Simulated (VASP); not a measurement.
# GaSb in VASP: a series of runs

Runs on GaSb. Level: PBE+D3(BJ). Tasks: single point.

Program: VASP 6.6.1. These are calculated values, not measurements. Logs are shortened: lines on timing, memory, paths and dates and some standing lists are left out, and cuts for length are marked.

### 1 The cell of the first run

The cell holds a slab with vacuum, 2 atoms: a = 4.429 Å, b = 4.429 Å, c = 28.000 Å, α = 90.00°, β = 90.00°, γ = 120.00°.

### 2 Single point, PBE+D3(BJ)

Input file INCAR:

```
PREC = Accurate
ENCUT = 400
EDIFF = 1E-6
ISMEAR = 0
SIGMA = 0.01
LREAL = F
LASPH = T
NELM = 120
ALGO = Normal
ISIF = 2
LWAVE = F
LCHARG = F
LDIPOL = T
IDIPOL = 3
DIPOL = 0.5 0.5 0.500
GGA = PE
IVDW = 12
NBANDS = 16
GGA_COMPAT = F
NELMDL = -8
```

Input file KPOINTS:

```
Automatic mesh
0
Gamma
  9 9 1
```

Input file POSCAR:

```
GaSb
1.0
    4.4293168774      0.0000000000      0.0000000000
   -2.2146584387      3.8359009372      0.0000000000
    0.0000000000      0.0000000000     28.0000000000
Ga Sb
1 1
Direct
    0.3333333333      0.6666666667      0.5093214286
    0.6666666667      0.3333333333      0.4906785714
```

Potentials or basis: VASP PAW PBE potentials, release 64 (Ga_d, Sb).

The run is started by

```sh
cat potpaw_PBE.64/Ga_d/POTCAR potpaw_PBE.64/Sb/POTCAR > POTCAR
mpirun -np 1 vasp_std > vasp.out
```

OUTCAR:

```text
PREC = Accurate
   ENCUT = 400
   EDIFF = 1E-6
   ISMEAR = 0
   LREAL = F
   LASPH = T
   NELM = 120
   ISIF = 2
   GGA = PE
   IVDW = 12
   NELMDL = -8
 IVDW          = 12

 ion  position               nearest neighbor table
   1  0.333  0.667  0.509-   2 2.61   2 2.61   2 2.61
   2  0.667  0.333  0.491-   1 2.61   1 2.61   1 2.61

  LATTYP: Found a hexagonal cell.
 ALAT       =     4.4293168774
 C/A-ratio  =     6.3215165623

  Lattice vectors:

 A1 = (   4.4293168774,   0.0000000000,   0.0000000000)
 A2 = (  -2.2146584387,   3.8359009372,   0.0000000000)
 A3 = (   0.0000000000,   0.0000000000,  28.0000000000)

Analysis of symmetry for initial positions (statically):
=====================================================================
 Subroutine PRICEL returns:
 Original cell was already a primitive cell.

 Routine SETGRP: Setting up the symmetry group for a
 hexagonal supercell.

 Subroutine GETGRP returns: Found  6 space group operations
 (whereof  6 operations were pure point group operations)
 out of a pool of 24 trial point group operations.

The static configuration has the point symmetry C_3v.

Analysis of symmetry for dynamics (positions and initial velocities):
=====================================================================
 Subroutine PRICEL returns:
 Original cell was already a primitive cell.

 Routine SETGRP: Setting up the symmetry group for a
 hexagonal supercell.

 Subroutine GETGRP returns: Found  6 space group operations
 (whereof  6 operations were pure point group operations)
 out of a pool of 24 trial point group operations.

The dynamic configuration has the point symmetry C_3v.

 Subroutine INISYM returns: Found  6 space group operations
 (whereof  6 operations are pure point group operations),
 and found     1 'primitive' translations

----------------------------------------------------------------------------------------

                                     Primitive cell

  volume of cell :     475.7318

  direct lattice vectors                    reciprocal lattice vectors
     4.429316877  0.000000000  0.000000000     0.225768449  0.130347475  0.000000000
    -2.214658439  3.835900937  0.000000000     0.000000000  0.260694949  0.000000000
     0.000000000  0.000000000 28.000000000     0.000000000  0.000000000  0.035714286

  length of vectors
     4.429316877  4.429316877 28.000000000     0.260694949  0.260694949  0.035714286

  position of ions in fractional coordinates (direct lattice)
     0.333333333  0.666666667  0.509321429
     0.666666667  0.333333333  0.490678571

  ion indices of the primitive-cell ions
   primitive index   ion index
                 1           1
                 2           2

----------------------------------------------------------------------------------------

 KPOINTS: Automatic mesh

Automatic generation of k-mesh.
 Grid dimensions read from file:
 generate k-points for:    9    9    1

 Generating k-lattice:

  Cartesian coordinates                     Fractional coordinates (reciprocal lattice)
     0.025085383  0.014483053  0.000000000     0.111111111  0.000000000  0.000000000
     0.000000000  0.028966105  0.000000000     0.000000000  0.111111111  0.000000000
     0.000000000  0.000000000  0.035714286     0.000000000  0.000000000  1.000000000

  Length of vectors
     0.028966105  0.028966105  0.035714286

  Shift w.r.t. Gamma in fractional coordinates (k-lattice)
     0.000000000  0.000000000  0.000000000

 Subroutine IBZKPT returns following result:
 ===========================================

 Found     12 irreducible k-points:

 Following reciprocal coordinates:
            Coordinates               Weight
  0.000000  0.000000  0.000000      1.000000
  0.111111  0.000000  0.000000      6.000000
  0.222222  0.000000  0.000000      6.000000
  0.333333 -0.000000  0.000000      6.000000
  0.444444  0.000000  0.000000      6.000000
  0.111111  0.111111  0.000000      6.000000
  0.222222  0.111111  0.000000     12.000000
  0.333333  0.111111  0.000000     12.000000
  0.444444  0.111111  0.000000      6.000000
  0.222222  0.222222  0.000000      6.000000
  0.333333  0.222222  0.000000     12.000000
  0.333333  0.333333  0.000000      2.000000
   k-points           NKPTS =     12   k-points in BZ     NKDIM =     12   number of bands    NBANDS=     16
   number of dos      NEDOS =    301   number of ions     NIONS =      2
   total plane-waves  NPLWV = 172800
   dimension x,y,z NGX =    30 NGY =   30 NGZ =  192
   dimension x,y,z NGXF=    60 NGYF=   60 NGZF=  384
   ions per type =               1   1
   NGX,Y,Z   is equivalent  to a cutoff of  11.26, 11.26, 11.40 a.u.
   NGXF,Y,Z  is equivalent  to a cutoff of  22.52, 22.52, 22.80 a.u.
 SYSTEM =  unknown system
   PREC   = accura    normal or accurate (medium, high low for compatibility)
   ISTART =      0    job   : 0-new  1-cont  2-samecut
   ICHARG =      2    charge: 1-file 2-atom 10-const
   ISPIN  =      1    spin polarized calculation?
   LNONCOLLINEAR =      F non collinear calculations
   LSORBIT =      F    spin-orbit coupling
   LASPH  =      T    aspherical Exc in radial PAW
   ENCUT  =  400.0 eV  29.40 Ry    5.42 a.u.   7.22  7.22 45.66*2*pi/ulx,y,z
   NELM   =    120;   NELMIN=  2; NELMDL= -8     # of ELM steps
   EDIFF  = 0.1E-05   stopping-criterion for ELM
   LREAL  =      F    real-space projection
   EDIFFG = 0.1E-04   stopping-criterion for IOM
   NSW    =      0    number of steps for IOM
   IBRION =     -1    ionic relax: 0-MD 1-quasi-New 2-CG
   NFREE  =      0    steps in history (QN), initial steepest desc. (CG)
   ISIF   =      2    stress and relaxation
   ISYM   =      2    0-nonsym 1-usesym 2-fastsym
   POTIM  = 0.5000    time-step for ionic-motion
   TEBEG  =    0.0;   TEEND  =   0.0 temperature during run
   PSTRESS=    0.0 pullay stress
   NELECT =      18.0000    total number of electrons
   NUPDOWN=      -1.0000    fix difference up-down
   EMIN   =  10.00;   EMAX   =-10.00  energy-range for DOS
   EFERMI =   0.00;   METHOD = LEGACY
   ISMEAR =     0;   SIGMA  =   0.01  broadening in eV -4-tet -1-fermi 0-gaus
   EFERMI_NEDOS =   21; number of points for ismear=-14 and -15
   IALGO  =     38    algorithm
   IMIX   =      4    mixing-type and parameters
     AMIX     =   0.40;   BMIX     =  1.00
     AMIX_MAG =   1.60;   BMIX_MAG =  1.00
  volume/ion in A,a.u.               =     237.87      1605.20
  Fermi-wavevector in a.u.,A,eV,Ry     =   0.549598  1.038589  4.109744  0.302058
  Thomas-Fermi vector in A             =   1.580798
   LORBIT       =      0    0 simple, 1 ext, 2 COOP (PROOUT), +10 PAW based schemes
   GGA     = PE    functional components
   LHFCALC =     F    Hartree Fock is set to
   AEXX    =    0.0000 exact exchange contribution
   IVDW    =    12    specifies the selected vdW correction
   LEPSILON=     F    determine dielectric tensor
   LRPA    =     F    only Hartree local field effects (RPA)
 non-spin polarized calculation
 Gauss-broadening in eV      SIGMA  =   0.01
  energy-cutoff  :      400.00
  volume of cell :      475.73
 maximum number of plane-waves:      8673
 NGX is ok and might be reduce to    30
   NGX = 15   NGY = 15   NGZ = 91

 dipolmoment           0.000000      0.000000      0.000000 electrons x Angstroem

 number of electron      18.0000001 magnetization

 dipolmoment           0.000000      0.000000     -0.037793 electrons x Angstroem

 Free energy of the ion-electron system (eV)
  ---------------------------------------------------
  ext. energy  EPLUGINS =         0.00000000
  ---------------------------------------------------
  free energy    TOTEN  =        -6.56340528 eV

  energy without entropy =       -6.56340528  energy(sigma->0) =       -6.56340528

 E-fermi :  -3.7476     XC(G=0):  -1.5731

 val. band max:       -3.8047030437   @ k =   0.3333   0.3333   0.0000
 cond. band min:      -3.6489905298   @ k =   0.0000   0.0000   0.0000
 fundamental gap:      0.1557125139
 Fermi energy:        -3.7475914163

 k-point     1 :       0.0000    0.0000    0.0000
  band No.  band energies     occupation
      1     -18.6223      2.00000
      2     -18.5636      2.00000
      3     -18.5636      2.00000
      4     -18.5226      2.00000
      5     -18.5226      2.00000
      6     -13.8287      2.00000
[... 8 lines left out ...]
     15       1.0955      0.00000
     16       1.4658      0.00000

 k-point     2 :       0.1111    0.0000    0.0000
  band No.  band energies     occupation
      1     -18.6201      2.00000
      2     -18.5650      2.00000
      3     -18.5634      2.00000
      4     -18.5235      2.00000
      5     -18.5208      2.00000
      6     -13.7245      2.00000
[... 8 lines left out ...]
     15       1.1918      0.00000
     16       1.4505      0.00000

 k-point     3 :       0.2222    0.0000    0.0000
  band No.  band energies     occupation
      1     -18.6145      2.00000
      2     -18.5687      2.00000
      3     -18.5629      2.00000
      4     -18.5258      2.00000
      5     -18.5162      2.00000
      6     -13.4223      2.00000
[... 8 lines left out ...]
     15       1.5588      0.00000
     16       1.6579      0.00000

 k-point     4 :       0.3333   -0.0000    0.0000
  band No.  band energies     occupation
      1     -18.6080      2.00000
      2     -18.5731      2.00000
      3     -18.5626      2.00000
      4     -18.5286      2.00000
      5     -18.5107      2.00000
      6     -12.9705      2.00000
[... 8 lines left out ...]
     15       2.6439      0.00000
     16       2.7513      0.00000
[... 96 lines left out ...]
 k-point    10 :       0.2222    0.2222    0.0000
  band No.  band energies     occupation
      1     -18.6035      2.00000
      2     -18.5755      2.00000
      3     -18.5632      2.00000
      4     -18.5296      2.00000
      5     -18.5087      2.00000
      6     -12.7216      2.00000
[... 8 lines left out ...]
     15       2.4893      0.00000
     16       2.6793      0.00000

 k-point    11 :       0.3333    0.2222    0.0000
  band No.  band energies     occupation
      1     -18.5981      2.00000
      2     -18.5793      2.00000
      3     -18.5635      2.00000
      4     -18.5311      2.00000
      5     -18.5063      2.00000
      6     -12.3370      2.00000
[... 8 lines left out ...]
     15       3.2846      0.00000
     16       3.3434      0.00000

 k-point    12 :       0.3333    0.3333    0.0000
  band No.  band energies     occupation
      1     -18.5947      2.00000
      2     -18.5817      2.00000
      3     -18.5638      2.00000
      4     -18.5316      2.00000
      5     -18.5056      2.00000
      6     -12.1750      2.00000
[... 8 lines left out ...]
     15       2.9071      0.00000
     16       3.1741      0.00000

------------------------ aborting loop because EDIFF is reached ----------------------------------------

 vacuum level on the upper side and lower side of the slab       (xc-potential included)        -0.203         0.191

 Edisp (eV)   -0.27120

 E8    (eV) :    -0.1354

  FORCE on cell =-STRESS in cart. coord.  units (eV):
  Direction    XX          YY          ZZ          XY          YZ          ZX
  --------------------------------------------------------------------------------------
  -------------------------------------------------------------------------------------
  Total      -0.64371    -0.64371     0.10218     0.00000     0.00000     0.00000
  in kB      -2.16790    -2.16790     0.34411     0.00000     0.00000     0.00000
  external pressure =       -1.33 kB  Pullay stress =        0.00 kB

 VOLUME and BASIS-vectors are now :
 -----------------------------------------------------------------------------
  energy-cutoff  :      400.00
  volume of cell :      475.73
      direct lattice vectors                 reciprocal lattice vectors
     4.429316877  0.000000000  0.000000000     0.225768449  0.130347475  0.000000000
    -2.214658439  3.835900937  0.000000000     0.000000000  0.260694949  0.000000000
     0.000000000  0.000000000 28.000000000     0.000000000  0.000000000  0.035714286

 POSITION                                       TOTAL-FORCE (eV/Angst)
 -----------------------------------------------------------------------------------
     -0.00000      2.55727     14.26100        -0.000000     -0.000000      0.303971
      2.21466      1.27863     13.73900         0.000000      0.000000     -0.303971
 -----------------------------------------------------------------------------------
    total drift:                                0.000001      0.000000      0.000943

  FREE ENERGIE OF THE ION-ELECTRON SYSTEM (eV)
  ---------------------------------------------------
  free  energy   TOTEN  =        -6.8346024106 eV

  energy  without entropy=       -6.8346024106  energy(sigma->0) =       -6.83460241

 vacuum level on the upper side and lower side of the slab         0.921         1.324
```

It took 1.9 min on 1 thread of Intel Xeon (Emerald Rapids), shared host; peak memory 0.42 GiB.

Results:

```
Free energy                : -6.8346 eV
Largest force              : 0.304 eV/Å
Band gap on the k mesh     : 0.16 eV (least direct gap 0.56 eV)
Dispersion energy per atom : -0.136 eV
```

Forces in eV/Å, atoms in the order of the input:
```
Ga   0.000  0.000  0.304
Sb   0.000  0.000 -0.304
```

Caveat: semilocal functionals underestimate gaps, and a narrow one can read as zero; spin-orbit coupling is left out, which moves the levels of the heavy elements.

[end of part 1 of 2]
